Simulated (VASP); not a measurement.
# As in VASP: single point with HSE06

Aim: the single point of As with HSE06.

All numbers are computed with VASP 6.6.1; they aren't measurements. Logs are shortened: lines on timing, memory, paths and dates and some standing lists are left out, and cuts for length are marked.

### Step 1. The cell of the first run

The cell holds a slab with vacuum, 2 atoms: a = 3.619 Å, b = 3.619 Å, c = 22.500 Å, α = 90.00°, β = 90.00°, γ = 120.00°.

### Step 2. Single point, HSE06

The input, POSCAR:

```
As
1.0
    3.6188151869      0.0000000000      0.0000000000
   -1.8094075934      3.1339858834      0.0000000000
    0.0000000000      0.0000000000     22.5000000000
As
2
Direct
    0.0000000000      0.0000000000      0.6052069157
    0.6666666667      0.3333333333      0.6655501610
```

The input, INCAR.step1:

```
SYSTEM = As
  ALGO = Normal
  DIPOL = 0.5 0.5 0.635
  EDIFF = 1E-5
  ENCUT = 400
  GGA = PE
  GGA_COMPAT = .False.
  IDIPOL = 3
  ISIF = 2
  ISMEAR = 0
  LASPH = .True.
  LCHARG = .False.
  LDIPOL = .True.
  LREAL = .False.
  LWAVE = .True.
  NBANDS = 12
  NELM = 120
  NELMDL = -8
  PREC = Accurate
  SIGMA = 0.04
```

The input, INCAR.step2:

```
SYSTEM = As
  ALGO = Normal
  DIPOL = 0.5 0.5 0.635
  EDIFF = 1E-6
  ENCUT = 400
  GGA = PE
  GGA_COMPAT = .False.
  HFSCREEN = 0.2079
  IDIPOL = 3
  ISIF = 2
  ISMEAR = 0
  ISTART = 1
  LASPH = .True.
  LCHARG = .False.
  LDIPOL = .True.
  LHFCALC = .True.
  LREAL = .False.
  LWAVE = .False.
  NBANDS = 12
  NELM = 120
  PREC = Accurate
  PRECFOCK = Normal
  SIGMA = 0.04
```

The input, KPOINTS:

```
k-points
0
Gamma
  6 6 1
  0 0 0
```

Potentials or basis: VASP PAW PBE potentials, release 64 (As).

Run with:

```
> cat potpaw_PBE.64/As/POTCAR > POTCAR
> cp INCAR.step1 INCAR
> mpirun -np 1 vasp_std > vasp.out
> cp INCAR.step2 INCAR
> mpirun -np 1 vasp_std > vasp.out
```

OUTCAR:

```text
SYSTEM = As
   EDIFF = 1E-6
   ENCUT = 400
   GGA = PE
   HFSCREEN = 0.2079
   ISIF = 2
   ISMEAR = 0
   ISTART = 1
   LASPH = .True.
   LHFCALC = .True.
   LREAL = .False.
   NELM = 120
   PREC = Accurate
   PRECFOCK = Normal

 ion  position               nearest neighbor table
   1  0.000  0.000  0.605-   2 2.49   2 2.49   2 2.49
   2  0.667  0.333  0.666-   1 2.49   1 2.49   1 2.49

  LATTYP: Found a hexagonal cell.
 ALAT       =     3.6188151869
 C/A-ratio  =     6.2175045804

  Lattice vectors:

 A1 = (   3.6188151869,   0.0000000000,   0.0000000000)
 A2 = (  -1.8094075934,   3.1339858834,   0.0000000000)
 A3 = (   0.0000000000,   0.0000000000,  22.5000000000)

Analysis of symmetry for initial positions (statically):
=====================================================================
 Subroutine PRICEL returns:
 Original cell was already a primitive cell.

 Routine SETGRP: Setting up the symmetry group for a
 hexagonal supercell.

 Subroutine GETGRP returns: Found 12 space group operations
 (whereof  6 operations were pure point group operations)
 out of a pool of 24 trial point group operations.

The static configuration has the point symmetry C_3v.
 The point group associated with its full space group is D_3d.

Analysis of symmetry for dynamics (positions and initial velocities):
=====================================================================
 Subroutine PRICEL returns:
 Original cell was already a primitive cell.

 Routine SETGRP: Setting up the symmetry group for a
 hexagonal supercell.

 Subroutine GETGRP returns: Found 12 space group operations
 (whereof  6 operations were pure point group operations)
 out of a pool of 24 trial point group operations.

The dynamic configuration has the point symmetry C_3v.
 The point group associated with its full space group is D_3d.

 Subroutine INISYM returns: Found 12 space group operations
 (whereof  6 operations are pure point group operations),
 and found     1 'primitive' translations

----------------------------------------------------------------------------------------

                                     Primitive cell

  volume of cell :     255.1796

  direct lattice vectors                    reciprocal lattice vectors
     3.618815187  0.000000000  0.000000000     0.276333537  0.159541242  0.000000000
    -1.809407593  3.133985883  0.000000000     0.000000000  0.319082484  0.000000000
     0.000000000  0.000000000 22.500000000     0.000000000  0.000000000  0.044444444

  length of vectors
     3.618815187  3.618815187 22.500000000     0.319082484  0.319082484  0.044444444

  position of ions in fractional coordinates (direct lattice)
     0.000000000  0.000000000  0.605206916
[... 89 lines left out ...]
   NKREDX  =     1    reduce k-point grid by
   NKREDY  =     1    reduce k-point grid by
   NKREDZ  =     1    reduce k-point grid by
   AEXX    =    0.2500 exact exchange contribution
   HFSCREEN=    0.2079 screening length (either q_TF or 0.3 A-1)
   HFSCREENC=   0.2079 screening length for correlation (either q_TF or 0.3 A-1)
   ENCUTFOCK=  -1.0 apply spherical cutoff to Coloumb kernel
   IVDW    =     0    specifies the selected vdW correction
   LEPSILON=     F    determine dielectric tensor
   LRPA    =     F    only Hartree local field effects (RPA)
 non-spin polarized calculation
 Gauss-broadening in eV      SIGMA  =   0.04
  energy-cutoff  :      400.00
  volume of cell :      255.18
 maximum number of plane-waves:      4672
 NGX is ok and might be reduce to    24

 dipolmoment           0.000000      0.000000     -0.000000 electrons x Angstroem

 number of electron       9.9999998 magnetization

 dipolmoment           0.000000      0.000000      0.000001 electrons x Angstroem

 Free energy of the ion-electron system (eV)
  ---------------------------------------------------
  ext. energy  EPLUGINS =         0.00000000
  ---------------------------------------------------
  free energy    TOTEN  =       -11.20908617 eV

  energy without entropy =      -11.20908617  energy(sigma->0) =      -11.20908617

 E-fermi :  -4.1745     XC(G=0):  -1.9043

 val. band max:       -4.3754705201   @ k =   0.0000   0.0000   0.0000
 cond. band min:      -1.9493617926   @ k =   0.3333   0.0000   0.0000
 fundamental gap:      2.4261087275
 Fermi energy:        -4.1745458486

 k-point     1 :       0.0000    0.0000    0.0000
  band No.  band energies     occupation
      1     -19.1150      2.00000
      2     -11.9220      2.00000
      3      -4.6357      2.00000
      4      -4.3755      2.00000
      5      -4.3755      2.00000
      6      -1.6557      0.00000
      7       0.0308      0.00000
      8       0.0308      0.00000
      9       1.3246      0.00000
     10       1.5418      0.00000
     11       2.0701      0.00000
     12       2.5506      0.00000
[... 76 lines left out ...]
 k-point     7 :       0.3333    0.3333    0.0000
  band No.  band energies     occupation
      1     -15.1820      2.00000
      2     -15.1820      2.00000
      3      -9.0397      2.00000
      4      -6.3313      2.00000
      5      -6.3313      2.00000
      6      -1.4015      0.00000
      7       1.3658      0.00000
      8       1.3658      0.00000
      9       4.6426      0.00000
     10       5.4996      0.00000
     11       5.4996      0.00000
     12       6.2741      0.00000

------------------------ aborting loop because EDIFF is reached ----------------------------------------

 vacuum level on the upper side and lower side of the slab       (xc-potential included)         0.001         0.001

  FORCE on cell =-STRESS in cart. coord.  units (eV):
  Direction    XX          YY          ZZ          XY          YZ          ZX
  --------------------------------------------------------------------------------------
  -------------------------------------------------------------------------------------
  Total       -0.7588067     -0.7588067     -0.1372892     -0.0000000      0.0000000     -0.0000000
  in kB       -4.7642638     -4.7642638     -0.8619873     -0.0000000      0.0000000     -0.0000000
  external PRESSURE =      -3.4635050 kB  Pullay stress =       0.0000000 kB

 VOLUME and BASIS-vectors are now :
 -----------------------------------------------------------------------------
  energy-cutoff  :      400.00
  volume of cell :      255.18
      direct lattice vectors                 reciprocal lattice vectors
     3.618815187  0.000000000  0.000000000     0.276333537  0.159541242  0.000000000
    -1.809407593  3.133985883  0.000000000     0.000000000  0.319082484  0.000000000
     0.000000000  0.000000000 22.500000000     0.000000000  0.000000000  0.044444444

 POSITION                                       TOTAL-FORCE (eV/Angst)
 -----------------------------------------------------------------------------------
      0.00000      0.00000     13.61716         0.000000     -0.000000      0.081820
      1.80941      1.04466     14.97488        -0.000000      0.000000     -0.081820
 -----------------------------------------------------------------------------------
    total drift:                                0.000000      0.000000     -0.000015

  FREE ENERGIE OF THE ION-ELECTRON SYSTEM (eV)
  ---------------------------------------------------
  free  energy   TOTEN  =       -11.2090861660 eV

  energy  without entropy=      -11.2090861660  energy(sigma->0) =      -11.20908617

 vacuum level on the upper side and lower side of the slab         1.669         1.669
```

OSZICAR.step1:

```text
N       E                     dE             d eps       ncg     rms          rms(c)
DAV:   1     0.509313046444E+02    0.50931E+02   -0.25411E+03   168   0.432E+02
DAV:   2    -0.426349900623E+01   -0.55195E+02   -0.52352E+02   264   0.919E+01
DAV:   3    -0.931811736608E+01   -0.50546E+01   -0.50392E+01   260   0.334E+01
DAV:   4    -0.936608876107E+01   -0.47971E-01   -0.47950E-01   200   0.369E+00
DAV:   5    -0.936653176766E+01   -0.44301E-03   -0.44300E-03   240   0.368E-01
DAV:   6    -0.936653315150E+01   -0.13838E-05   -0.13838E-05   220   0.185E-02
DAV:   7    -0.936653317147E+01   -0.19969E-07   -0.19997E-07   232   0.217E-03
DAV:   8    -0.936653317182E+01   -0.34879E-09   -0.28793E-09   144   0.200E-04    0.335E+00
DAV:   9    -0.932489022234E+01    0.41643E-01   -0.20696E-02   196   0.699E-01    0.201E+00
DAV:  10    -0.930245588775E+01    0.22434E-01   -0.44308E-02   204   0.103E+00    0.125E-01
DAV:  11    -0.930254220023E+01   -0.86312E-04   -0.17041E-03   208   0.203E-01    0.484E-02
DAV:  12    -0.930242640971E+01    0.11579E-03   -0.24527E-04   232   0.828E-02    0.211E-02
DAV:  13    -0.930240946604E+01    0.16944E-04   -0.31021E-05   216   0.243E-02    0.892E-03
DAV:  14    -0.930242482806E+01   -0.15362E-04   -0.32111E-05   212   0.206E-02    0.719E-03
DAV:  15    -0.930258423046E+01   -0.15940E-03   -0.53295E-05   196   0.228E-02    0.510E-03
DAV:  16    -0.930261516508E+01   -0.30935E-04   -0.71243E-07   204   0.416E-03    0.211E-03
DAV:  17    -0.930266524608E+01   -0.50081E-04   -0.16607E-06   204   0.522E-03    0.178E-03
DAV:  18    -0.930267698016E+01   -0.11734E-04   -0.16175E-07   152   0.148E-03    0.879E-04
DAV:  19    -0.930268621760E+01   -0.92374E-05   -0.29136E-07   168   0.138E-03
   1 F= -.93026862E+01 E0= -.93026862E+01  d E =-.728336E-17
```

Run time: 3.7 min. Hardware: 1 thread of Intel Xeon 8481C, shared host; peak memory 0.39 GiB.

What came out:

```
Free energy            : -11.2091 eV
Largest force          : 0.082 eV/Å
Band gap on the k mesh : 2.43 eV (least direct gap 2.72 eV)
```

Forces on the atoms (eV/Å):
```
As   0.000  0.000  0.082
As   0.000  0.000 -0.082
```

Levels at points of the mesh, in eV from the valence-band top:
```
           k point  band 1  band 2  band 3  band 4  band 5  band 6  band 7  band 8  band 9  band 10
(0.00, 0.00, 0.00)  -14.74   -7.55   -0.26    0.00    0.00    2.72    4.41    4.41    5.70     5.92
(0.50, 0.00, 0.00)  -12.05   -9.87   -3.49   -2.03   -1.43    2.72    4.18    5.67    7.27     9.20
```

Caveat: the PAW data sets were made with another functional, which shifts forces and pressure a little.
